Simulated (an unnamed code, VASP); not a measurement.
Ti2Ru in VASP and in the unnamed code

```
Ti Ru
1.0
     2.94322    0.00000    0.00000
    -1.47161    2.54890    0.00000
     0.00000    0.00000    6.55647
Ti Ru
2 1
Cartesian
  1.4716 0.8496 4.6096
  1.4716 0.8496 1.9468
  0.0000 1.6993 0.0000
```

Change from the starting cell: species swapped into the WS2 type (P-6m2, No. 187).

Alike in both runs: task relaxation of cell and atoms; functional PBE; k mesh 18 × 18 × 8; occupations gaussian, width 0.1 eV; no spin polarisation.

```csv
,VASP,unnamed code
version,VASP 6.6.1,unnamed code
potentials or method,"VASP PAW PBE potentials, release 64 (Ti_sv, Ru_pv)","scalar-relativistic, plane waves, PAW"
plane-wave cutoff (eV),500,420
valence electrons in the cell,38,40
```

VASP gave:

- gap on the k mesh at the Fermi level, each at its own relaxed structure (eV): none
- relaxed volume (Å³/atom): 16.15
- relaxed length of the cell vector where the two differ most in proportion (Å): 6.677

Task: Which values does the unnamed code return?

Result: gap on the k mesh at the Fermi level, each at its own relaxed structure (eV): none; relaxed volume (Å³/atom): 16.16; relaxed length of the cell vector where the two differ most in proportion (Å): 6.683.

A gap of «none» marks a metal or a gap that the smearing closes. VASP's potentials hold 38 valence electrons a cell and the unnamed code's 40, so a difference there can come from the potentials and not from the codes.

Time and hardware:

|  | VASP | unnamed code |
| --- | --- | --- |
| wall time | not given | 150 s |
| run on | 1 core | 1 thread |
| processor | virtual AMD Turin | Arm Neoverse V1 |
| launch command | `mpirun -np 1 vasp_std > vasp.out` | `dft run input.yaml --threads 1 --pin off --max-ram 2560MiB --backend cpu --events-out ev --progress --plain --runs-dir out` |

Each run was timed once on a host shared with other jobs, which can slow it. The unnamed code's time covers its whole relaxation, of 6 steps. The unnamed code was a development build. These times show the scale of the cost.
